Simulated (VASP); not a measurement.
# AgBr (Fm-3m) in VASP: a series of runs

Runs on AgBr. Level: PBE. Tasks: single point, relaxation of cell and atoms.

Program: VASP 6.6.1. These are calculated values, not measurements. Logs are shortened: lines on timing, memory, paths and dates and some standing lists are left out, and cuts for length are marked.

### 1 The cell of the first run

The structure is cubic, space group Fm-3m (No. 225). The conventional cell has a = 5.841 Å, b = 5.841 Å, c = 5.841 Å, α = 90.00°, β = 90.00°, γ = 90.00°. Ag (site symmetry m-3m) has 6 Br at 2.92 Å within 3.8 Å. Within 3.8 Å of Br (site symmetry m-3m) lie 6 Ag at 2.92 Å.

### 2 Single point, PBE

INCAR reads:

```
PREC = Accurate
ENCUT = 500
EDIFF = 1E-6
ISMEAR = 0
SIGMA = 0.02
LREAL = F
LASPH = T
NELM = 120
ALGO = Normal
ISIF = 2
LWAVE = F
LCHARG = F
GGA = PE
NBANDS = 16
GGA_COMPAT = F
```

KPOINTS reads:

```
regular mesh
0
Gamma
  8 8 8
```

POSCAR reads:

```
AgBr
1.0
    0.0000000000      2.9207063928      2.9207063928
    2.9207063928      0.0000000000      2.9207063928
    2.9207063928      2.9207063928      0.0000000000
Ag Br
1 1
Direct
    0.0000000000      0.0000000000      0.0000000000
    0.5000000000      0.5000000000      0.5000000000
```

Potentials or basis: VASP PAW PBE potentials, release 64 (Ag, Br).

The run is started by

```console
$ cat potpaw_PBE.64/Ag/POTCAR potpaw_PBE.64/Br/POTCAR > POTCAR
$ mpirun -np 1 vasp_std > vasp.out
```

OUTCAR:

```text
PREC = Accurate
   ENCUT = 500
   EDIFF = 1E-6
   ISMEAR = 0
   LREAL = F
   LASPH = T
   NELM = 120
   ISIF = 2
   GGA = PE

 ion  position               nearest neighbor table
   1  0.000  0.000  0.000-   2 2.92   2 2.92   2 2.92   2 2.92   2 2.92   2 2.92
   2  0.500  0.500  0.500-   1 2.92   1 2.92   1 2.92   1 2.92   1 2.92   1 2.92

  LATTYP: Found a face centered cubic cell.
 ALAT       =     5.8414127856

  Lattice vectors:

 A1 = (   0.0000000000,   2.9207063928,   2.9207063928)
 A2 = (   2.9207063928,   0.0000000000,   2.9207063928)
 A3 = (   2.9207063928,   2.9207063928,   0.0000000000)

Analysis of symmetry for initial positions (statically):
=====================================================================
 Subroutine PRICEL returns:
 Original cell was already a primitive cell.

 Routine SETGRP: Setting up the symmetry group for a
 face centered cubic supercell.

 Subroutine GETGRP returns: Found 48 space group operations
 (whereof 48 operations were pure point group operations)
 out of a pool of 48 trial point group operations.

The static configuration has the point symmetry O_h .

Analysis of symmetry for dynamics (positions and initial velocities):
=====================================================================
 Subroutine PRICEL returns:
 Original cell was already a primitive cell.

 Routine SETGRP: Setting up the symmetry group for a
 face centered cubic supercell.

 Subroutine GETGRP returns: Found 48 space group operations
 (whereof 48 operations were pure point group operations)
 out of a pool of 48 trial point group operations.

The dynamic configuration has the point symmetry O_h .

 Subroutine INISYM returns: Found 48 space group operations
 (whereof 48 operations are pure point group operations),
 and found     1 'primitive' translations

----------------------------------------------------------------------------------------

                                     Primitive cell

  volume of cell :      49.8303

  direct lattice vectors                    reciprocal lattice vectors
     0.000000000  2.920706393  2.920706393    -0.171191463  0.171191463  0.171191463
     2.920706393  0.000000000  2.920706393     0.171191463 -0.171191463  0.171191463
     2.920706393  2.920706393  0.000000000     0.171191463  0.171191463 -0.171191463

  length of vectors
     4.130502592  4.130502592  4.130502592     0.296512312  0.296512312  0.296512312

  position of ions in fractional coordinates (direct lattice)
     0.000000000  0.000000000  0.000000000
     0.500000000  0.500000000  0.500000000

  ion indices of the primitive-cell ions
   primitive index   ion index
                 1           1
                 2           2

----------------------------------------------------------------------------------------

 KPOINTS: regular mesh

Automatic generation of k-mesh.
 Grid dimensions read from file:
 generate k-points for:    8    8    8

 Generating k-lattice:

  Cartesian coordinates                     Fractional coordinates (reciprocal lattice)
    -0.021398933  0.021398933  0.021398933     0.125000000  0.000000000  0.000000000
     0.021398933 -0.021398933  0.021398933     0.000000000  0.125000000  0.000000000
     0.021398933  0.021398933 -0.021398933     0.000000000  0.000000000  0.125000000

  Length of vectors
     0.037064039  0.037064039  0.037064039

  Shift w.r.t. Gamma in fractional coordinates (k-lattice)
     0.000000000  0.000000000  0.000000000

 Subroutine IBZKPT returns following result:
 ===========================================

 Found     29 irreducible k-points:

 Following reciprocal coordinates:
            Coordinates               Weight
  0.000000  0.000000  0.000000      1.000000
  0.125000  0.000000  0.000000      8.000000
  0.250000  0.000000  0.000000      8.000000
  0.375000  0.000000  0.000000      8.000000
  0.500000  0.000000  0.000000      4.000000
  0.125000  0.125000  0.000000      6.000000
[... 16 lines left out ...]
  0.500000  0.250000  0.125000     48.000000
 -0.375000  0.250000  0.125000     24.000000
 [... further k-points ...]
   k-points           NKPTS =     29   k-points in BZ     NKDIM =     29   number of bands    NBANDS=     16
   number of dos      NEDOS =    301   number of ions     NIONS =      2
   total plane-waves  NPLWV =  27000
   dimension x,y,z NGX =    30 NGY =   30 NGZ =   30
   dimension x,y,z NGXF=    60 NGYF=   60 NGZF=   60
   ions per type =               1   1
   NGX,Y,Z   is equivalent  to a cutoff of  12.07, 12.07, 12.07 a.u.
   NGXF,Y,Z  is equivalent  to a cutoff of  24.15, 24.15, 24.15 a.u.
 SYSTEM =  unknown system
   PREC   = accura    normal or accurate (medium, high low for compatibility)
   ISTART =      0    job   : 0-new  1-cont  2-samecut
   ICHARG =      2    charge: 1-file 2-atom 10-const
   ISPIN  =      1    spin polarized calculation?
   LNONCOLLINEAR =      F non collinear calculations
   LSORBIT =      F    spin-orbit coupling
   LASPH  =      T    aspherical Exc in radial PAW
   ENCUT  =  500.0 eV  36.75 Ry    6.06 a.u.   7.53  7.53  7.53*2*pi/ulx,y,z
   NELM   =    120;   NELMIN=  2; NELMDL= -5     # of ELM steps
   EDIFF  = 0.1E-05   stopping-criterion for ELM
   LREAL  =      F    real-space projection
   EDIFFG = 0.1E-04   stopping-criterion for IOM
   NSW    =      0    number of steps for IOM
   IBRION =     -1    ionic relax: 0-MD 1-quasi-New 2-CG
   NFREE  =      0    steps in history (QN), initial steepest desc. (CG)
   ISIF   =      2    stress and relaxation
   ISYM   =      2    0-nonsym 1-usesym 2-fastsym
   POTIM  = 0.5000    time-step for ionic-motion
   TEBEG  =    0.0;   TEEND  =   0.0 temperature during run
   PSTRESS=    0.0 pullay stress
   NELECT =      18.0000    total number of electrons
   NUPDOWN=      -1.0000    fix difference up-down
   EMIN   =  10.00;   EMAX   =-10.00  energy-range for DOS
   EFERMI =   0.00;   METHOD = LEGACY
   ISMEAR =     0;   SIGMA  =   0.02  broadening in eV -4-tet -1-fermi 0-gaus
   EFERMI_NEDOS =   21; number of points for ismear=-14 and -15
   IALGO  =     38    algorithm
   IMIX   =      4    mixing-type and parameters
     AMIX     =   0.40;   BMIX     =  1.00
     AMIX_MAG =   1.60;   BMIX_MAG =  1.00
  volume/ion in A,a.u.               =      24.92       168.14
  Fermi-wavevector in a.u.,A,eV,Ry     =   1.165917  2.203264 18.495260  1.359363
  Thomas-Fermi vector in A             =   2.302437
   LORBIT       =      0    0 simple, 1 ext, 2 COOP (PROOUT), +10 PAW based schemes
   GGA     = PE    functional components
   LHFCALC =     F    Hartree Fock is set to
   AEXX    =    0.0000 exact exchange contribution
   IVDW    =     0    specifies the selected vdW correction
   LEPSILON=     F    determine dielectric tensor
   LRPA    =     F    only Hartree local field effects (RPA)
 non-spin polarized calculation
 Gauss-broadening in eV      SIGMA  =   0.02
  energy-cutoff  :      500.00
  volume of cell :       49.83
 maximum number of plane-waves:      1283
   NGX = 15   NGY = 15   NGZ = 15

 number of electron      18.0000001 magnetization

 Free energy of the ion-electron system (eV)
  ---------------------------------------------------
  ext. energy  EPLUGINS =         0.00000000
  ---------------------------------------------------
  free energy    TOTEN  =        -5.00027823 eV

  energy without entropy =       -5.00027823  energy(sigma->0) =       -5.00027823

 E-fermi :   3.1149     XC(G=0):  -9.5952

 val. band max:        2.9948497078   @ k =   0.5000   0.0000   0.0000
 cond. band min:       3.6822371199   @ k =   0.0000   0.0000   0.0000
 fundamental gap:      0.6873874121
 Fermi energy:         3.1149002298

 k-point     1 :       0.0000    0.0000    0.0000
  band No.  band energies     occupation
      1     -11.7583      2.00000
      2       0.4092      2.00000
      3       0.4092      2.00000
      4       0.4097      2.00000
      5       0.4097      2.00000
      6       0.4097      2.00000
[... 8 lines left out ...]
     15      14.5664      0.00000
     16      14.5664      0.00000

 k-point     2 :       0.1250    0.0000    0.0000
  band No.  band energies     occupation
      1     -11.7061      2.00000
      2       0.0487      2.00000
      3       0.0487      2.00000
      4       0.0999      2.00000
      5       0.4473      2.00000
      6       0.4473      2.00000
[... 8 lines left out ...]
     15      13.8481      0.00000
     16      14.2247      0.00000

 k-point     3 :       0.2500    0.0000    0.0000
  band No.  band energies     occupation
      1     -11.5752      2.00000
      2      -0.8221      2.00000
      3      -0.4259      2.00000
      4      -0.4259      2.00000
      5       0.5404      2.00000
      6       0.5404      2.00000
[... 8 lines left out ...]
     15      14.3184      0.00000
     16      14.3184      0.00000

 k-point     4 :       0.3750    0.0000    0.0000
  band No.  band energies     occupation
      1     -11.4366      2.00000
      2      -1.5747      2.00000
      3      -0.7457      2.00000
      4      -0.7457      2.00000
      5       0.6365      2.00000
      6       0.6365      2.00000
[... 8 lines left out ...]
     15      15.3607      0.00000
     16      15.3607      0.00000

 k-point     5 :       0.5000    0.0000    0.0000
  band No.  band energies     occupation
      1     -11.3765      2.00000
      2      -1.8514      2.00000
      3      -0.8568      2.00000
      4      -0.8568      2.00000
      5       0.6773      2.00000
      6       0.6773      2.00000
[... 8 lines left out ...]
     15      16.1473      0.00000
     16      16.1473      0.00000

 k-point     6 :       0.1250    0.1250    0.0000
  band No.  band energies     occupation
      1     -11.6904      2.00000
      2      -0.3733      2.00000
      3       0.3034      2.00000
      4       0.3034      2.00000
      5       0.3749      2.00000
      6       0.4297      2.00000
[... 8 lines left out ...]
     15      15.7094      0.00000
     16      15.7094      0.00000

 k-point     7 :       0.2500    0.1250    0.0000
  band No.  band energies     occupation
      1     -11.5899      2.00000
      2      -0.8744      2.00000
      3      -0.1134      2.00000
      4      -0.0824      2.00000
      5       0.4350      2.00000
      6       0.5472      2.00000
[... 8 lines left out ...]
     15      15.4225      0.00000
     16      15.4932      0.00000

 k-point     8 :       0.3750    0.1250    0.0000
  band No.  band energies     occupation
      1     -11.4578      2.00000
      2      -1.3571      2.00000
      3      -0.6469      2.00000
      4      -0.5124      2.00000
      5       0.5390      2.00000
      6       0.6521      2.00000
[... 8 lines left out ...]
     15      15.6110      0.00000
     16      16.0335      0.00000

 k-point     9 :       0.5000    0.1250    0.0000
  band No.  band energies     occupation
      1     -11.3724      2.00000
      2      -1.6796      2.00000
      3      -0.8354      2.00000
      4      -0.7723      2.00000
      5       0.6366      2.00000
      6       0.6880      2.00000
[... 8 lines left out ...]
     15      16.2914      0.00000
     16      16.4867      0.00000
[... 172 lines left out ...]
 k-point    19 :       0.5000    0.3750    0.0000
  band No.  band energies     occupation
      1     -11.3508      2.00000
      2      -0.9821      2.00000
      3      -0.2232      2.00000
      4      -0.0976      2.00000
      5       0.4243      2.00000
      6       0.7384      2.00000
[... 8 lines left out ...]
     15      17.3163      0.00000
     16      17.8943      0.00000

 k-point    20 :      -0.3750    0.3750    0.0000
  band No.  band energies     occupation
      1     -11.3295      2.00000
      2      -0.8618      2.00000
      3      -0.7772      2.00000
      4      -0.4984      2.00000
      5       0.5386      2.00000
      6       0.7250      2.00000
[... 8 lines left out ...]
     15      15.9978      0.00000
     16      18.3540      0.00000

 k-point    21 :       0.5000    0.5000    0.0000
  band No.  band energies     occupation
      1     -11.3460      2.00000
      2      -0.9087      2.00000
      3       0.1736      2.00000
      4       0.4192      2.00000
      5       0.4192      2.00000
      6       0.5505      2.00000
[... 8 lines left out ...]
     15      17.7787      0.00000
     16      17.7787      0.00000

 k-point    22 :       0.3750    0.2500    0.1250
  band No.  band energies     occupation
      1     -11.4926      2.00000
      2      -1.1978      2.00000
      3      -0.4797      2.00000
      4      -0.1151      2.00000
      5       0.4984      2.00000
      6       0.6178      2.00000
[... 8 lines left out ...]
     15      16.3189      0.00000
     16      16.8215      0.00000

 k-point    23 :       0.5000    0.2500    0.1250
  band No.  band energies     occupation
      1     -11.3916      2.00000
      2      -1.3902      2.00000
      3      -0.7430      2.00000
      4      -0.4730      2.00000
      5       0.5783      2.00000
      6       0.6815      2.00000
[... 8 lines left out ...]
     15      16.6093      0.00000
     16      16.8444      0.00000

 k-point    24 :      -0.3750    0.2500    0.1250
  band No.  band energies     occupation
      1     -11.3486      2.00000
      2      -1.4479      2.00000
      3      -0.7601      2.00000
      4      -0.7426      2.00000
      5       0.6337      2.00000
      6       0.6846      2.00000
[... 8 lines left out ...]
     15      15.4307      0.00000
     16      17.1569      0.00000

 [... further k-points ...]

------------------------ aborting loop because EDIFF is reached ----------------------------------------

  FORCE on cell =-STRESS in cart. coord.  units (eV):
  Direction    XX          YY          ZZ          XY          YZ          ZX
  --------------------------------------------------------------------------------------
  -------------------------------------------------------------------------------------
  Total       -0.0136232     -0.0136232     -0.0136232     -0.0000000     -0.0000000      0.0000000
  in kB       -0.4380234     -0.4380234     -0.4380234     -0.0000000     -0.0000000      0.0000000
  external PRESSURE =      -0.4380234 kB  Pullay stress =       0.0000000 kB

 VOLUME and BASIS-vectors are now :
 -----------------------------------------------------------------------------
  energy-cutoff  :      500.00
  volume of cell :       49.83
      direct lattice vectors                 reciprocal lattice vectors
     0.000000000  2.920706393  2.920706393    -0.171191463  0.171191463  0.171191463
     2.920706393  0.000000000  2.920706393     0.171191463 -0.171191463  0.171191463
     2.920706393  2.920706393  0.000000000     0.171191463  0.171191463 -0.171191463

 POSITION                                       TOTAL-FORCE (eV/Angst)
 -----------------------------------------------------------------------------------
      0.00000      0.00000      0.00000        -0.000000      0.000000     -0.000000
      2.92071      2.92071      2.92071         0.000000     -0.000000      0.000000
 -----------------------------------------------------------------------------------
    total drift:                               -0.000000      0.000000      0.000000

  FREE ENERGIE OF THE ION-ELECTRON SYSTEM (eV)
  ---------------------------------------------------
  free  energy   TOTEN  =        -5.0002782345 eV

  energy  without entropy=       -5.0002782345  energy(sigma->0) =       -5.00027823
```

Run time: 45 s. Hardware: 1 thread of Intel Xeon 8259CL, shared host; peak memory 0.15 GiB.

What came out:

```
Free energy            : -5.0003 eV
Pressure               : 0.0 GPa
Band gap on the k mesh : 0.69 eV (least direct gap 2.44 eV)
```

Levels at points of the mesh, in eV from the valence-band top:
| k point | band 5 | band 6 | band 7 | band 8 | band 9 | band 10 | band 11 | band 12 | band 13 | band 14 |
| --- | --- | --- | --- | --- | --- | --- | --- | --- | --- | --- |
| (0.00, 0.00, 0.00) | -2.59 | -2.59 | -1.75 | -1.75 | -1.75 | 0.69 | 9.93 | 9.93 | 9.93 | 11.25 |
| (0.50, 0.00, 0.00) | -2.32 | -2.32 | -2.00 | 0.00 | 0.00 | 3.88 | 6.29 | 6.86 | 6.86 | 12.13 |
| (0.50, 0.50, 0.00) | -2.58 | -2.44 | -2.23 | -2.23 | -2.16 | 1.71 | 7.15 | 8.86 | 10.79 | 10.79 |

Caveat: semilocal functionals underestimate gaps, and a narrow one can read as zero. A k mesh can miss the band edges.

(Part 1 of 2 ends here.)
